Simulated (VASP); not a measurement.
# Rb2Ag3 (P-62m) in VASP: a series of runs

Runs on Rb2Ag3. Level: PBE. Tasks: relaxation of cell and atoms, single point.

Program: VASP 6.6.1. These are calculated values, not measurements. Logs are shortened: lines on timing, memory, paths and dates and some standing lists are left out, and cuts for length are marked.

## (1) The cell of the first run

It takes space group P-62m (No. 189, hexagonal). The conventional cell has a = 5.082 Å, b = 5.082 Å, c = 7.088 Å, α = 90.00°, β = 90.00°, γ = 120.00°. Within 3.7 Å of Rb (site symmetry 3m) lie 6 Ag at 2.58 to 3.63 Å and 2 Rb at 3.49 to 3.60 Å. Within 3.4 Å of Ag (site symmetry m2m) lie 2 Rb at 2.58 Å and 6 Ag at 2.77 to 3.30 Å.

The cell was generated, and may not be a known phase.

## (2) Relaxation of cell and atoms, PBE

INCAR

```
SYSTEM = Rb2Ag3
PREC = Accurate ; ENCUT = 600
EDIFF = 1E-6 ; ISMEAR = 0
SIGMA = 0.1 ; LREAL = .False.
LASPH = .True. ; NELM = 80
ALGO = Fast ; ISIF = 3
LWAVE = .False. ; LCHARG = .False.
GGA = PE ; IBRION = 2
NSW = 90 ; EDIFFG = -0.04
```

KPOINTS

```
Automatic mesh
0
Gamma
  6 6 4
  0 0 0
```

POSCAR

```
Rb2Ag3
1.0
    5.0822720600      0.0000000000      0.0000000000
   -2.5411360300      4.4013767200      0.0000000000
    0.0000000000      0.0000000000      7.0881271300
Rb Ag
2 3
Direct
    0.0000000000      0.0000000000      0.7459198700
    0.0000000000      0.0000000000      0.2540801300
    0.6254892900      0.0000000000      0.5000000000
    0.0000000000      0.6254892900      0.5000000000
    0.3745107100      0.3745107100      0.5000000000
```

Potentials or basis: VASP PAW PBE potentials, release 64 (Rb_sv, Ag).

The run is started by

```sh
cat potpaw_PBE.64/Rb_sv/POTCAR potpaw_PBE.64/Ag/POTCAR > POTCAR
mpirun -np 1 vasp_std > vasp.out
```

OUTCAR:

```text
SYSTEM = Rb2Ag3
   PREC = Accurate
   ENCUT = 600
   EDIFF = 1E-6
   ISMEAR = 0
   LREAL = .False.
   LASPH = .True.
   NELM = 80
   ISIF = 3
   GGA = PE
   IBRION = 2
   NSW = 90
   EDIFFG = -0.04

 ion  position               nearest neighbor table
   1  0.000  0.000  0.746-   3 2.58   4 2.58   5 2.58   2 3.49   2 3.60   3 3.63   4 3.63   5 3.63

   2  0.000  0.000  0.254-   3 2.58   4 2.58   5 2.58   1 3.49   1 3.60   3 3.63   4 3.63   5 3.63

   3  0.625  0.000  0.500-   1 2.58   2 2.58   5 2.77   4 2.77   4 2.77   5 2.77   4 3.30   5 3.30
                             2 3.63   1 3.63
   4  0.000  0.625  0.500-   1 2.58   2 2.58   5 2.77   5 2.77   3 2.77   3 2.77   3 3.30   5 3.30
                             1 3.63   2 3.63
   5  0.375  0.375  0.500-   1 2.58   2 2.58   4 2.77   4 2.77   3 2.77   3 2.77   3 3.30   4 3.30
                             1 3.63   2 3.63

  LATTYP: Found a hexagonal cell.
 ALAT       =     5.0822720600
 C/A-ratio  =     1.3946768387

  Lattice vectors:

 A1 = (   5.0822720600,   0.0000000000,   0.0000000000)
 A2 = (  -2.5411360300,   4.4013767200,   0.0000000000)
 A3 = (   0.0000000000,   0.0000000000,   7.0881271300)

Analysis of symmetry for initial positions (statically):
=====================================================================
 Subroutine PRICEL returns:
 Original cell was already a primitive cell.

 Routine SETGRP: Setting up the symmetry group for a
 hexagonal supercell.

 Subroutine GETGRP returns: Found 12 space group operations
 (whereof 12 operations were pure point group operations)
 out of a pool of 24 trial point group operations.

The static configuration has the point symmetry D_3h.

Analysis of symmetry for dynamics (positions and initial velocities):
=====================================================================
 Subroutine PRICEL returns:
 Original cell was already a primitive cell.

 Routine SETGRP: Setting up the symmetry group for a
 hexagonal supercell.

 Subroutine GETGRP returns: Found 12 space group operations
 (whereof 12 operations were pure point group operations)
 out of a pool of 24 trial point group operations.

The dynamic configuration has the point symmetry D_3h.

 Subroutine INISYM returns: Found 12 space group operations
 (whereof 12 operations are pure point group operations),
 and found     1 'primitive' translations

----------------------------------------------------------------------------------------

[... 99 lines left out ...]
   NFREE  =      1    steps in history (QN), initial steepest desc. (CG)
   ISIF   =      3    stress and relaxation
   ISYM   =      2    0-nonsym 1-usesym 2-fastsym
   POTIM  = 0.5000    time-step for ionic-motion
   TEBEG  =    0.0;   TEEND  =   0.0 temperature during run
   PSTRESS=    0.0 pullay stress
   NELECT =      51.0000    total number of electrons
   NUPDOWN=      -1.0000    fix difference up-down
   EMIN   =  10.00;   EMAX   =-10.00  energy-range for DOS
   EFERMI =   0.00;   METHOD = LEGACY
   ISMEAR =     0;   SIGMA  =   0.10  broadening in eV -4-tet -1-fermi 0-gaus
   EFERMI_NEDOS =   21; number of points for ismear=-14 and -15
   IALGO  =     68    algorithm
   IMIX   =      4    mixing-type and parameters
     AMIX     =   0.40;   BMIX     =  1.00
     AMIX_MAG =   1.60;   BMIX_MAG =  1.00
  volume/ion in A,a.u.               =      31.71       214.00
  Fermi-wavevector in a.u.,A,eV,Ry     =   1.121688  2.119684 17.118645  1.258185
  Thomas-Fermi vector in A             =   2.258344
   LORBIT       =      0    0 simple, 1 ext, 2 COOP (PROOUT), +10 PAW based schemes
   GGA     = PE    functional components
   LHFCALC =     F    Hartree Fock is set to
   AEXX    =    0.0000 exact exchange contribution
   IVDW    =     0    specifies the selected vdW correction
   LEPSILON=     F    determine dielectric tensor
   LRPA    =     F    only Hartree local field effects (RPA)
 conjugate gradient relaxation of ions
 non-spin polarized calculation
 RMM-DIIS sequential band-by-band and
 Gauss-broadening in eV      SIGMA  =   0.10
  energy-cutoff  :      600.00
  volume of cell :      158.55
 maximum number of plane-waves:      5352
 NGX is ok and might be reduce to    42

--------------------------------------- Ionic step        1  -------------------------------------------

 number of electron      51.0000003 magnetization

 Free energy of the ion-electron system (eV)
  ---------------------------------------------------
  ext. energy  EPLUGINS =         0.00000000
  ---------------------------------------------------
  free energy    TOTEN  =        -4.80794802 eV

  energy without entropy =       -4.79862451  energy(sigma->0) =       -4.80328626

------------------------ aborting loop because EDIFF is reached ----------------------------------------

  FORCE on cell =-STRESS in cart. coord.  units (eV):
  Direction    XX          YY          ZZ          XY          YZ          ZX
  --------------------------------------------------------------------------------------
  -------------------------------------------------------------------------------------
  Total       11.3629025     11.3629025     21.0639674      0.0000000      0.0000000      0.0000000
  in kB      114.8211554    114.8211558    212.8495845      0.0000000      0.0000000      0.0000000
  external PRESSURE =     147.4972986 kB  Pullay stress =       0.0000000 kB
[... 98 lines left out ...]
  FREE ENERGIE OF THE ION-ELECTRON SYSTEM (eV)
  ---------------------------------------------------
  free  energy   TOTEN  =        -8.9471547807 eV

  energy  without entropy=       -8.9330657549  energy(sigma->0) =       -8.94011027

[... ionic steps 4 to 30 ...]

--------------------------------------- Ionic step       31  -------------------------------------------

 number of electron      51.0000009 magnetization

------------------------ aborting loop because EDIFF is reached ----------------------------------------
[... 73 lines left out ...]
--------------------------------------- Ionic step       33  -------------------------------------------

 number of electron      51.0000012 magnetization

 Free energy of the ion-electron system (eV)
  ---------------------------------------------------
  ext. energy  EPLUGINS =         0.00000000
  ---------------------------------------------------
  free energy    TOTEN  =        -9.62767672 eV

  energy without entropy =       -9.60435803  energy(sigma->0) =       -9.61601738

 E-fermi :   1.2674     XC(G=0):  -6.5656

 val. band max:        1.2556861316   @ k =   0.3333   0.1667   0.2500
 cond. band min:       1.3213147251   @ k =   0.3333   0.1667   0.5000
 fundamental gap:      0.0656285935
 Fermi energy:         1.2674136466

 k-point     1 :       0.0000    0.0000    0.0000
  band No.  band energies     occupation
      1     -27.0679      2.00000
      2     -27.0649      2.00000
      3     -11.2521      2.00000
      4     -11.1615      2.00000
      5     -11.1615      2.00000
      6     -11.1573      2.00000
[... 714 lines left out ...]
  FREE ENERGIE OF THE ION-ELECTRON SYSTEM (eV)
  ---------------------------------------------------
  free  energy   TOTEN  =        -9.6276767229 eV

  energy  without entropy=       -9.6043580289  energy(sigma->0) =       -9.61601738

 reached required accuracy - stopping structural energy minimisation
```

Wall time 39 min (1 thread of Intel Xeon 6975P-C (Granite Rapids), shared host); peak memory 0.41 GiB.

What came out:

* Free energy: -9.6277 eV
* Relaxed volume: 50.38 Å³/atom
* Relaxed cell: a = 5.508 Å, b = 5.508 Å, c = 9.588 Å, α = 90.00°, β = 90.00°, γ = 120.00°
* Space group after relaxing (to 0.1 Å): P6/mmm (No. 191)
* Energy gained by relaxing: 963.9 meV/atom
* Ionic steps: 33
* Pressure after relaxing: 0.1 GPa
* Largest force after relaxing: 0.036 eV/Å
* Band gap on the k mesh: zero (an odd number of electrons rules out a gap without spin polarisation)

Forces on the atoms (eV/Å):
```
Rb   0.000  0.000  0.030
Rb   0.000  0.000 -0.030
Ag  -0.036  0.000  0.000
Ag   0.018 -0.031  0.000
Ag   0.018  0.031  0.000
```

Step by step:
```tsv
step	energy change (eV)	largest force (eV/Å)	pressure (GPa)	volume (Å³)
1	0.0000	5.4578	14.75	158.55
2	-4.1388	0.6466	-1.06	234.90
3	-4.1392	0.6611	-0.96	232.78
4	-4.3973	0.4895	-0.47	225.62
5	-4.5554	0.0545	1.28	213.45
6	-4.5617	0.1485	0.86	215.62
7	-4.5618	0.1259	0.96	215.09
8	-4.6135	0.1246	0.49	223.45
9	-4.6363	0.2172	0.05	233.27
10	-4.6368	0.2283	0.00	234.69
11	-4.6464	0.2137	-0.01	235.84
12	-4.6726	0.1607	-0.06	239.31
13	-4.7130	0.1654	-0.13	246.35
14	-4.7523	0.2101	-0.24	260.83
15	-4.7660	0.1748	0.01	259.10
16	-4.7699	0.1468	0.39	256.56
17	-4.7708	0.1390	0.28	257.28
18	-4.7838	0.1130	0.21	260.01
19	-4.7991	0.0825	-0.04	268.32
20	-4.7994	0.0904	0.00	267.18
21	-4.8013	0.0822	-0.03	266.77
22	-4.8058	0.0533	-0.12	265.53
23	-4.8090	0.0531	-0.29	263.03
24	-4.8098	0.0533	-0.29	262.49
25	-4.8118	0.0536	-0.25	260.87
26	-4.8148	0.0537	-0.18	257.66
27	-4.8164	0.0533	-0.01	251.29
28	-4.8166	0.0535	-0.06	252.90
29	-4.8170	0.0522	-0.05	252.78
30	-4.8180	0.0491	-0.01	252.43
31	-4.8191	0.0424	0.06	251.74
32	-4.8191	0.0392	0.10	251.43
33	-4.8197	0.0363	0.06	251.90
```

Final structure:
```yaml
crystal:
  lattice:
    - [5.50790, 0.00000, 0.00000]
    - [-2.75395, 4.76998, 0.00000]
    - [0.00000, 0.00000, 9.58776]
  atoms:
    - { symbol: Rb, position: [0.00000, 0.00000, 0.74741] }
    - { symbol: Rb, position: [0.00000, 0.00000, 0.25259] }
    - { symbol: Ag, position: [0.50720, 0.00000, 0.50000] }
    - { symbol: Ag, position: [0.00000, 0.50720, 0.50000] }
    - { symbol: Ag, position: [0.49280, 0.49280, 0.50000] }
```

Levels at points of the mesh, in eV from the Fermi level:
```
           k point  band 24  band 25  band 26  band 27  band 28  band 29
(0.00, 0.00, 0.00)    -2.54    -0.62    -0.17     1.39     2.06     2.06
(0.50, 0.00, 0.00)    -2.91    -2.48     1.11     1.15     1.37     1.56
(0.00, 0.00, 0.50)    -2.54    -1.19     1.09     1.40     1.96     2.09
(0.50, 0.00, 0.50)    -2.91    -2.45     0.74     0.82     1.39     1.62
```

Caveat: the volume moved by over 15 % at a fixed basis, so the end points are rough.

## (3) Single point, PBE

INCAR

```
PREC = Accurate
ENCUT = 520
EDIFF = 1E-7
ISMEAR = 0
SIGMA = 0.1
LREAL = False
LASPH = True
NELM = 100
ALGO = Fast
ISIF = 2
LWAVE = False
LCHARG = False
GGA = PE
NBANDS = 34
```

KPOINTS

```
regular mesh
0
Gamma
  6 6 4
```

POSCAR is that of step 2.

Potentials or basis: VASP PAW PBE potentials, release 64 (Rb_sv, Ag).

The run is started by

```sh
cat potpaw_PBE.64/Rb_sv/POTCAR potpaw_PBE.64/Ag/POTCAR > POTCAR
mpirun -np 1 vasp_std > vasp.out
```

It took 4.6 min on 1 thread of Oxide Virtual Turin-like, shared host; peak memory 0.3 GiB.

Results (log left out):

| Quantity | Value |
| --- | --- |
| Free energy | -4.8080 eV |
| Pressure | 14.8 GPa |
| Largest force | 5.460 eV/Å |
| Band gap on the k mesh | zero (an odd number of electrons rules out a gap without spin polarisation) |

Forces on the atoms (eV/Å):
```
Rb   0.000  0.000  5.460
Rb   0.000  0.000 -5.460
Ag  -3.297  0.000  0.000
Ag   1.649 -2.855  0.000
Ag   1.649  2.855  0.000
```

Stress tensor (GPa, compression positive):
```
11.48  0.00  0.00
 0.00 11.48  0.00
 0.00  0.00 21.30
```

Levels at points of the mesh, in eV from the Fermi level:
```tsv
k point	band 23	band 24	band 25	band 26	band 27	band 28
(0.00, 0.00, 0.00)	-4.74	-4.36	-0.45	0.86	1.76	1.76
(0.50, 0.00, 0.00)	-4.18	-3.02	-2.70	0.43	1.10	1.69
(0.00, 0.00, 0.50)	-4.74	-4.06	-1.52	2.14	2.14	2.74
(0.50, 0.00, 0.50)	-4.18	-3.00	-2.49	0.78	0.96	1.05
```

Caveat: the stress differs along the axes, from 11 to 21 GPa; forces of over 1 eV/Å act on the atoms, so gaps and moduli don't describe the material at rest.

The gap in the log of VASP goes by the Fermi energy; the results here count the filled bands.